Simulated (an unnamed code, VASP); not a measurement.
**RbCl in VASP and in the unnamed code**

Contents of INCAR:

```
  PREC = Accurate
  ENCUT = 400
  EDIFF = 1E-8
  ISMEAR = -1
  SIGMA = 0.02
  LREAL = F
  LASPH = T
  NELM = 120
  ALGO = Normal
  ISIF = 2
  LWAVE = F
  LCHARG = F
  GGA = PS
  LEFG = T
  NBANDS = 15
  GGA_COMPAT = F
```

File KPOINTS:

```
regular mesh
0
Gamma
  8 8 8
```

The input POSCAR:

```
RbCl
1.0
    0.0000000000      3.3306199367      3.3306199367
    3.3306199367      0.0000000000      3.3306199367
    3.3306199367      3.3306199367      0.0000000000
Rb Cl
1 1
Direct
    0.0000000000      0.0000000000      0.0000000000
    0.5000000000      0.5000000000      0.5000000000
```

Input for the unnamed code:

```yaml
crystal:
  lattice:
    - [0.0, 3.3306199367, 3.3306199367]
    - [3.3306199367, 0.0, 3.3306199367]
    - [3.3306199367, 3.3306199367, 0.0]
  atoms:
    - { symbol: Rb, position: [0.0, 0.0, 0.0] }
    - { symbol: Cl, position: [0.5, 0.5, 0.5] }
kpoints:
  mp_grid: { grid: [8, 8, 8] }
scf:
  occupations: { method: fermi_dirac, width: 0.02 }
hamiltonian:
  xc: pbesol
  pseudopotentials: { kind: paw }
output:
  forces: true
  stress: true
  eigenvalues: true
  efg: { contact_densities: true }
  write_density: true
  write_potential: true
  elf: true
  volumetric_format: npy
```

Change from the starting cell: volume scaled by 1.02, PAW files.

Alike in both runs: task electric field gradients; functional PBEsol; k mesh 8 × 8 × 8; occupations fermi-dirac, width 0.02 eV; no spin polarisation.

|  | VASP | unnamed code |
| --- | --- | --- |
| version | VASP 6.6.1 | unnamed code |
| potentials or method | VASP PAW PBE potentials, release 64 (Rb_sv, Cl) | PAW with the unnamed code's default frozen-core files, scalar-relativistic |
| plane-wave cutoff (eV) | 400 | 420 |
| valence electrons in the cell | 16 | 16 |

```tsv
	VASP	unnamed code	unnamed code less VASP
gap on the k mesh at the Fermi level (eV)	4.74	4.74	+0.003
pressure (GPa)	-0.8	-0.8	-0.02
```

VASP's potentials were made for PBE, not for PBEsol. With one functional, cell and mesh, what is left measures potentials, basis and numerics.

Time and hardware:

- unnamed code: 1.8 s of wall time on 1 thread of an Intel Xeon Platinum 8581C (Emerald Rapids), started by `dft run input.yaml --threads 1 --pin off --max-ram 2048MiB --backend cpu --events-out ev --progress --plain --runs-dir out`.

Each time is that of a single run on a shared host, so it is rough. A run may also have computed things that aren't shown. The unnamed code was a development build. These times show the scale of the cost.
